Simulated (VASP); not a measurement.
# Ni (Fm-3m) in VASP: notebook

Runs on Ni. Level: PBEsol. Tasks: single point.

Everything below comes from runs of VASP 6.6.1. Logs are shortened: lines on timing, memory, paths and dates and some standing lists are left out, and cuts for length are marked.

## Step 1: The cell of the first run

Symmetry: Fm-3m, No. 225, cubic system. The conventional cell has a = 3.464 Å, b = 3.464 Å, c = 3.464 Å, α = 90.00°, β = 90.00°, γ = 90.00°. Within 3.2 Å of Ni (site symmetry m-3m) lie 12 Ni at 2.45 Å.

## Step 2: Single point, PBEsol, collinear spin, ferromagnetic start

Contents of INCAR:

```
PREC     = Accurate       # precision mode
ENCUT    = 520            # plane-wave cutoff, eV
EDIFF    = 1E-6           # SCF threshold, eV
ISMEAR   = -1             # smearing method
SIGMA    = 0.05           # smearing width, eV
LREAL    = F              # projectors in reciprocal space
LASPH    = T              # aspherical terms in the spheres
NELM     = 150            # most SCF steps
ALGO     = Normal         # electronic algorithm
ISIF     = 2              # what is computed and relaxed
LWAVE    = F              # write WAVECAR
LCHARG   = F              # write CHGCAR
ISPIN    = 2              # spin polarisation
MAGMOM   = 0.685          # initial moments
LORBIT   = 11             # projections on sites
LMAXMIX  = 4              # l up to which the mixer works
GGA      = PS             # functional
NBANDS   = 15             # bands
```

Contents of KPOINTS:

```
Automatic mesh
0
Gamma
  26 26 26
```

Contents of POSCAR:

```
Ni
1.0
    0.0000000000      1.7319612684      1.7319612684
    1.7319612684      0.0000000000      1.7319612684
    1.7319612684      1.7319612684      0.0000000000
Ni
1
Direct
    0.0000000000      0.0000000000      0.0000000000
```

Potentials or basis: VASP PAW PBE potentials, release 64 (Ni).

Run with:

```console
$ cat potpaw_PBE.64/Ni/POTCAR > POTCAR
$ mpirun -np 1 vasp_std > vasp.out
```

OUTCAR:

```text
PREC = Accurate
   ENCUT = 520
   EDIFF = 1E-6
   ISMEAR = -1
   LREAL = F
   LASPH = T
   NELM = 150
   ISIF = 2
   ISPIN = 2
   LORBIT = 11
   GGA = PS

 ion  position               nearest neighbor table
   1  0.000  0.000  0.000-

  LATTYP: Found a face centered cubic cell.
 ALAT       =     3.4639225368

  Lattice vectors:

 A1 = (   0.0000000000,   1.7319612684,   1.7319612684)
 A2 = (   1.7319612684,   0.0000000000,   1.7319612684)
 A3 = (   1.7319612684,   1.7319612684,   0.0000000000)

Analysis of symmetry for initial positions (statically):
=====================================================================
 Subroutine PRICEL returns:
 Original cell was already a primitive cell.

 Routine SETGRP: Setting up the symmetry group for a
 face centered cubic supercell.

 Subroutine GETGRP returns: Found 48 space group operations
 (whereof 48 operations were pure point group operations)
 out of a pool of 48 trial point group operations.

The static configuration has the point symmetry O_h .

Analysis of symmetry for dynamics (positions and initial velocities):
=====================================================================
 Subroutine PRICEL returns:
 Original cell was already a primitive cell.

 Routine SETGRP: Setting up the symmetry group for a
 face centered cubic supercell.

 Subroutine GETGRP returns: Found 48 space group operations
 (whereof 48 operations were pure point group operations)
 out of a pool of 48 trial point group operations.

The dynamic configuration has the point symmetry O_h .

Analysis of structural, dynamic, and magnetic symmetry:
=====================================================================
 Subroutine PRICEL returns:
 Original cell was already a primitive cell.

 Routine SETGRP: Setting up the symmetry group for a
 face centered cubic supercell.

 Subroutine GETGRP returns: Found 48 space group operations
 (whereof 48 operations were pure point group operations)
 out of a pool of 48 trial point group operations.

The overall configuration has the point symmetry O_h .

 Subroutine INISYM returns: Found 48 space group operations
 (whereof 48 operations are pure point group operations),
 and found     1 'primitive' translations

----------------------------------------------------------------------------------------

                                     Primitive cell

  volume of cell :      10.3907

  direct lattice vectors                    reciprocal lattice vectors
     0.000000000  1.731961268  1.731961268    -0.288690059  0.288690059  0.288690059
     1.731961268  0.000000000  1.731961268     0.288690059 -0.288690059  0.288690059
     1.731961268  1.731961268  0.000000000     0.288690059  0.288690059 -0.288690059

  length of vectors
     2.449363115  2.449363115  2.449363115     0.500025849  0.500025849  0.500025849

  position of ions in fractional coordinates (direct lattice)
     0.000000000  0.000000000  0.000000000

  ion indices of the primitive-cell ions
   primitive index   ion index
                 1           1

----------------------------------------------------------------------------------------

 KPOINTS: Automatic mesh

Automatic generation of k-mesh.
 Grid dimensions read from file:
 generate k-points for:   26   26   26

 Generating k-lattice:

  Cartesian coordinates                     Fractional coordinates (reciprocal lattice)
    -0.011103464  0.011103464  0.011103464     0.038461538  0.000000000  0.000000000
     0.011103464 -0.011103464  0.011103464     0.000000000  0.038461538  0.000000000
     0.011103464  0.011103464 -0.011103464     0.000000000  0.000000000  0.038461538

  Length of vectors
     0.019231763  0.019231763  0.019231763

  Shift w.r.t. Gamma in fractional coordinates (k-lattice)
     0.000000000  0.000000000  0.000000000

 Subroutine IBZKPT returns following result:
 ===========================================

 Found    511 irreducible k-points:

 Following reciprocal coordinates:
            Coordinates               Weight
  0.000000  0.000000  0.000000      1.000000
  0.038462  0.000000  0.000000      8.000000
  0.076923  0.000000  0.000000      8.000000
  0.115385  0.000000  0.000000      8.000000
  0.153846  0.000000  0.000000      8.000000
  0.192308  0.000000  0.000000      8.000000
[... 16 lines left out ...]
  0.346154  0.038462  0.000000     24.000000
  0.384615  0.038462  0.000000     24.000000
 [... further k-points ...]
   k-points           NKPTS =    511   k-points in BZ     NKDIM =    511   number of bands    NBANDS=     15
   number of dos      NEDOS =    301   number of ions     NIONS =      1
   total plane-waves  NPLWV =   5832
   dimension x,y,z NGX =    18 NGY =   18 NGZ =   18
   dimension x,y,z NGXF=    36 NGYF=   36 NGZF=   36
   ions per type =               1
   NGX,Y,Z   is equivalent  to a cutoff of  12.22, 12.22, 12.22 a.u.
   NGXF,Y,Z  is equivalent  to a cutoff of  24.43, 24.43, 24.43 a.u.
 SYSTEM =  unknown system
   PREC   = accura    normal or accurate (medium, high low for compatibility)
   ISTART =      0    job   : 0-new  1-cont  2-samecut
   ICHARG =      2    charge: 1-file 2-atom 10-const
   ISPIN  =      2    spin polarized calculation?
   LNONCOLLINEAR =      F non collinear calculations
   LSORBIT =      F    spin-orbit coupling
   LASPH  =      T    aspherical Exc in radial PAW
   ENCUT  =  520.0 eV  38.22 Ry    6.18 a.u.   4.55  4.55  4.55*2*pi/ulx,y,z
   NELM   =    150;   NELMIN=  2; NELMDL= -5     # of ELM steps
   EDIFF  = 0.1E-05   stopping-criterion for ELM
   LREAL  =      F    real-space projection
   EDIFFG = 0.1E-04   stopping-criterion for IOM
   NSW    =      0    number of steps for IOM
   IBRION =     -1    ionic relax: 0-MD 1-quasi-New 2-CG
   NFREE  =      0    steps in history (QN), initial steepest desc. (CG)
   ISIF   =      2    stress and relaxation
   ISYM   =      2    0-nonsym 1-usesym 2-fastsym
   POTIM  = 0.5000    time-step for ionic-motion
   TEBEG  =    0.0;   TEEND  =   0.0 temperature during run
   PSTRESS=    0.0 pullay stress
   NELECT =      10.0000    total number of electrons
   NUPDOWN=      -1.0000    fix difference up-down
   EMIN   =  10.00;   EMAX   =-10.00  energy-range for DOS
   EFERMI =   0.00;   METHOD = LEGACY
   ISMEAR =    -1;   SIGMA  =   0.05  broadening in eV -4-tet -1-fermi 0-gaus
   EFERMI_NEDOS =   21; number of points for ismear=-14 and -15
   IALGO  =     38    algorithm
   IMIX   =      4    mixing-type and parameters
     AMIX     =   0.40;   BMIX     =  1.00
     AMIX_MAG =   1.60;   BMIX_MAG =  1.00
  volume/ion in A,a.u.               =      10.39        70.12
  Fermi-wavevector in a.u.,A,eV,Ry     =   1.616317  3.054397 35.544976  2.612482
  Thomas-Fermi vector in A             =   2.710923
   LORBIT       =     11    0 simple, 1 ext, 2 COOP (PROOUT), +10 PAW based schemes
   GGA     = PS    functional components
   LHFCALC =     F    Hartree Fock is set to
   AEXX    =    0.0000 exact exchange contribution
   IVDW    =     0    specifies the selected vdW correction
   LEPSILON=     F    determine dielectric tensor
   LRPA    =     F    only Hartree local field effects (RPA)
 spin polarized calculation
  energy-cutoff  :      520.00
  volume of cell :       10.39
 maximum number of plane-waves:       295
   NGX =  9   NGY =  9   NGZ =  9

 number of electron      10.0000000 magnetization       0.6850000

 number of electron       9.9999994 magnetization       0.6015008

 Free energy of the ion-electron system (eV)
  ---------------------------------------------------
  ext. energy  EPLUGINS =         0.00000000
  ---------------------------------------------------
  free energy    TOTEN  =        -6.14215359 eV

  energy without entropy =       -6.12787404  energy(sigma->0) =       -6.13501382

 E-fermi :   9.8503     XC(G=0): -13.7103

 val. band max:        9.8471882698   @ k =   0.3846   0.0769   0.0000
 cond. band min:       9.8508513968   @ k =  -0.2692   0.1538   0.0000
 fundamental gap:      0.0036631270
 Fermi energy:         9.8503144472

 spin component 1

 k-point     1 :       0.0000    0.0000    0.0000
  band No.  band energies     occupation
      1       0.4682      1.00000
      2       7.3216      1.00000
      3       7.3216      1.00000
      4       7.3216      1.00000
      5       8.5694      1.00000
      6       8.5694      1.00000
      7      33.9397      0.00000
      8      38.1422      0.00000
      9      38.1422      0.00000
     10      38.1422      0.00000
     11      41.2225      0.00000
     12      41.2225      0.00000
     13      41.2225      0.00000
     14      44.1324      0.00000
     15      50.9296      0.00000

 k-point     2 :       0.0385    0.0000    0.0000
  band No.  band energies     occupation
      1       0.5283      1.00000
      2       7.3051      1.00000
      3       7.3358      1.00000
      4       7.3358      1.00000
      5       8.5631      1.00000
      6       8.5631      1.00000
      7      33.7948      0.00000
      8      37.1814      0.00000
      9      37.9960      0.00000
     10      37.9960      0.00000
     11      41.4355      0.00000
     12      41.4355      0.00000
     13      41.8806      0.00000
     14      44.5965      0.00000
     15      50.2133      0.00000
[... 365 lines left out ...]
      3       7.4545      1.00000
      4       7.5008      1.00000
      5       8.9112      1.00000
      6       9.0060      1.00000
      7      20.7599      0.00000
      8      32.9764      0.00000
      9      34.2866      0.00000
     10      36.6541      0.00000
     11      39.0099      0.00000
     12      40.9897      0.00000
     13      44.0018      0.00000
     14      50.2091      0.00000
     15      52.8318      0.00000

 k-point    24 :       0.3846    0.0385    0.0000
  band No.  band energies     occupation
      1       4.4131      1.00000
      2       7.3965      1.00000
      3       7.4497      1.00000
      4       7.6550      1.00000
      5       9.1116      1.00000
      6       9.1243      1.00000
      7      19.1082      0.00000
      8      32.6758      0.00000
      9      34.2381      0.00000
     10      36.0945      0.00000
     11      38.7563      0.00000
     12      40.2771      0.00000
     13      44.3823      0.00000
     14      51.7321      0.00000
     15      54.5314      0.00000

 [... further k-points ...]

 spin component 2

 k-point     1 :       0.0000    0.0000    0.0000
  band No.  band energies     occupation
      1       0.4578      1.00000
      2       8.0170      1.00000
      3       8.0170      1.00000
      4       8.0170      1.00000
      5       9.1568      1.00000
      6       9.1568      1.00000
      7      33.8337      0.00000
      8      38.1390      0.00000
      9      38.1390      0.00000
     10      38.1390      0.00000
     11      41.3409      0.00000
     12      41.3409      0.00000
     13      41.3409      0.00000
     14      44.0459      0.00000
     15      51.1256      0.00000

 k-point     2 :       0.0385    0.0000    0.0000
  band No.  band energies     occupation
      1       0.5180      1.00000
      2       7.9985      1.00000
      3       8.0317      1.00000
      4       8.0317      1.00000
      5       9.1500      1.00000
      6       9.1500      1.00000
      7      33.7029      0.00000
      8      37.1940      0.00000
      9      38.0047      0.00000
     10      38.0047      0.00000
     11      41.5404      0.00000
     12      41.5404      0.00000
     13      41.9530      0.00000
     14      44.5294      0.00000
     15      50.3899      0.00000
[... 365 lines left out ...]
      3       8.0677      1.00000
      4       8.1226      1.00000
      5       9.5815      0.99539
      6       9.6894      0.96153
      7      20.9775      0.00000
      8      32.9054      0.00000
      9      34.3876      0.00000
     10      36.7608      0.00000
     11      39.0486      0.00000
     12      41.0380      0.00000
     13      44.0664      0.00000
     14      50.3336      0.00000
     15      52.9225      0.00000

 k-point    24 :       0.3846    0.0385    0.0000
  band No.  band energies     occupation
      1       4.6413      1.00000
      2       7.9458      1.00000
      3       8.0330      1.00000
      4       8.0604      1.00000
      5       9.7785      0.80780
      6       9.8225      0.63577
      7      19.3643      0.00000
      8      32.5982      0.00000
      9      34.3365      0.00000
     10      36.1990      0.00000
     11      38.8027      0.00000
     12      40.3323      0.00000
     13      44.4769      0.00000
     14      51.8766      0.00000
     15      54.4764      0.00000

 [... further k-points ...]
[... 5 lines left out ...]
  --------------------------------------------------------------------------------------
  -------------------------------------------------------------------------------------
  Total       -0.0225785     -0.0225785     -0.0225785     -0.0000000      0.0000000      0.0000000
  in kB       -3.4814590     -3.4814590     -3.4814590     -0.0000000      0.0000000      0.0000000
  external PRESSURE =      -3.4814590 kB  Pullay stress =       0.0000000 kB

 VOLUME and BASIS-vectors are now :
 -----------------------------------------------------------------------------
  energy-cutoff  :      520.00
  volume of cell :       10.39
      direct lattice vectors                 reciprocal lattice vectors
     0.000000000  1.731961268  1.731961268    -0.288690059  0.288690059  0.288690059
     1.731961268  0.000000000  1.731961268     0.288690059 -0.288690059  0.288690059
     1.731961268  1.731961268  0.000000000     0.288690059  0.288690059 -0.288690059

 POSITION                                       TOTAL-FORCE (eV/Angst)
 -----------------------------------------------------------------------------------
      0.00000      0.00000      0.00000        -0.000000     -0.000000      0.000000
 -----------------------------------------------------------------------------------
    total drift:                                0.000000      0.000000     -0.000000

  FREE ENERGIE OF THE ION-ELECTRON SYSTEM (eV)
  ---------------------------------------------------
  free  energy   TOTEN  =        -6.1421535893 eV

  energy  without entropy=       -6.1278740410  energy(sigma->0) =       -6.13501382

 total charge

# of ion       s       p       d       tot
------------------------------------------
    1        0.520   0.545   8.334   9.400

 magnetization (x)

# of ion       s       p       d       tot
------------------------------------------
    1       -0.007  -0.024   0.638   0.607
```

Wall time 57 s (1 thread of Intel Xeon 6975P-C (Granite Rapids), shared host); peak memory 0.22 GiB.

What came out:

- Free energy: -6.1422 eV
- Pressure: -0.3 GPa
- Net moment: 0.60 μB per cell
- Site moments: Ni +0.61 μB
- Valence electrons inside the program's atomic spheres: Ni 9.40

Caveat: the PAW data sets were made with another functional, which shifts forces and pressure a little.

## Step 3: Single point, PBEsol, collinear spin, ferromagnetic start (10.39 Å³/atom)

Contents of INCAR:

```
PREC = Accurate
ENCUT = 520
EDIFF = 1E-7
ISMEAR = -1
SIGMA = 0.05
LREAL = F
LASPH = T
NELM = 150
ALGO = Normal
ISIF = 2
LWAVE = F
LCHARG = T
ISPIN = 2
MAGMOM = 0.651
LORBIT = 11
LMAXMIX = 4
GGA = PS
LELF = T
LVHAR = T
NBANDS = 15
```

KPOINTS is that of step 2.

POSCAR is that of step 2.

Potentials or basis: VASP PAW PBE potentials, release 64 (Ni).

Run with:

```console
$ cat potpaw_PBE.64/Ni/POTCAR > POTCAR
$ mpirun -np 1 vasp_std > vasp.out
```

OUTCAR:

```text
PREC = Accurate
   ENCUT = 520
   EDIFF = 1E-7
   ISMEAR = -1
   LREAL = F
   LASPH = T
   NELM = 150
   ISIF = 2
   ISPIN = 2
   LORBIT = 11
   GGA = PS

 ion  position               nearest neighbor table
   1  0.000  0.000  0.000-

  LATTYP: Found a face centered cubic cell.
 ALAT       =     3.4639225368

  Lattice vectors:

 A1 = (   0.0000000000,   1.7319612684,   1.7319612684)
 A2 = (   1.7319612684,   0.0000000000,   1.7319612684)
 A3 = (   1.7319612684,   1.7319612684,   0.0000000000)

Analysis of symmetry for initial positions (statically):
[... 1070 lines left out ...]
  -------------------------------------------------------------------------------------
  Total       -0.0182671     -0.0182671     -0.0182671     -0.0000000     -0.0000000      0.0000000
  in kB       -2.8166739     -2.8166739     -2.8166739     -0.0000000     -0.0000000      0.0000000
  external PRESSURE =      -2.8166739 kB  Pullay stress =       0.0000000 kB

 VOLUME and BASIS-vectors are now :
 -----------------------------------------------------------------------------
  energy-cutoff  :      520.00
  volume of cell :       10.39
      direct lattice vectors                 reciprocal lattice vectors
     0.000000000  1.731961268  1.731961268    -0.288690059  0.288690059  0.288690059
     1.731961268  0.000000000  1.731961268     0.288690059 -0.288690059  0.288690059
     1.731961268  1.731961268  0.000000000     0.288690059  0.288690059 -0.288690059

 POSITION                                       TOTAL-FORCE (eV/Angst)
 -----------------------------------------------------------------------------------
      0.00000      0.00000      0.00000        -0.000000      0.000000     -0.000000
 -----------------------------------------------------------------------------------
    total drift:                                0.000000      0.000000     -0.000000

  FREE ENERGIE OF THE ION-ELECTRON SYSTEM (eV)
  ---------------------------------------------------
  free  energy   TOTEN  =        -6.1421537066 eV

  energy  without entropy=       -6.1278751554  energy(sigma->0) =       -6.13501443

 total charge

# of ion       s       p       d       tot
------------------------------------------
    1        0.520   0.545   8.334   9.400

 magnetization (x)

# of ion       s       p       d       tot
------------------------------------------
    1       -0.007  -0.024   0.638   0.608
```

It took 70 s on 1 thread of Intel Xeon 6975P-C (Granite Rapids), shared host; peak memory 0.22 GiB.

What came out:

```yaml
Free_energy: -6.1422 eV
Pressure: -0.3 GPa
Net_moment: 0.60 μB per cell
Site_moments: Ni +0.61 μB
Valence_electrons_inside_the_program's_atomic_spheres: Ni 9.40
```

Caveat: the PAW data sets were made with another functional, which shifts forces and pressure a little.
